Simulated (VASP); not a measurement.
Runs of VASP 6.6.1 on AlFe2. The structure is cubic, space group Fd-3m (No. 227). The conventional cell has a = 6.703 Å, b = 6.703 Å, c = 6.703 Å, α = 90.00°, β = 90.00°, γ = 90.00°. Al (site symmetry -43m) has 12 Fe at 2.78 Å and 4 Al at 2.90 Å within 3.7 Å. Fe (site symmetry -3m) has 6 Fe at 2.37 Å and 6 Al at 2.78 Å within 3.1 Å. 

```csv
spin,fixed moment (μB),pressure (GPa),moment (μB)
collinear,2.5,-15.6,2.50
"collinear, ferromagnetic start",10.0,(a),10.00
collinear,7.5,-5.5,7.50
collinear,5.0,-11.8,5.00
```

Alike in all rows: task single point; level PBEsol; potentials or basis VASP PAW PBE potentials, release 64 (Al, Fe); cell as given; k mesh 10 × 10 × 10; cutoff (eV) 520; smearing gaussian 0.1 eV.

**Question.** Estimate the missing entries.

**Answer.** (a) 3.0.

Caveats: the PAW data sets were made with another functional, which shifts forces and pressure a little; the total moment is fixed, so each spin has its own Fermi level and the state may be an excited one; the cell stands under tension (at least some runs); the cell stands under pressure (at least some runs).

Run times: 4 timed runs behind this (PBEsol single point; inputs of 6 atoms) took 1.9 to 6.4 min of wall time each, on one MPI rank of Intel Xeon 6975P-C (Granite Rapids) or Intel Xeon 8259CL. Launch command: `mpirun -np 1 vasp_std > vasp.out`. The hosts were shared with other jobs.
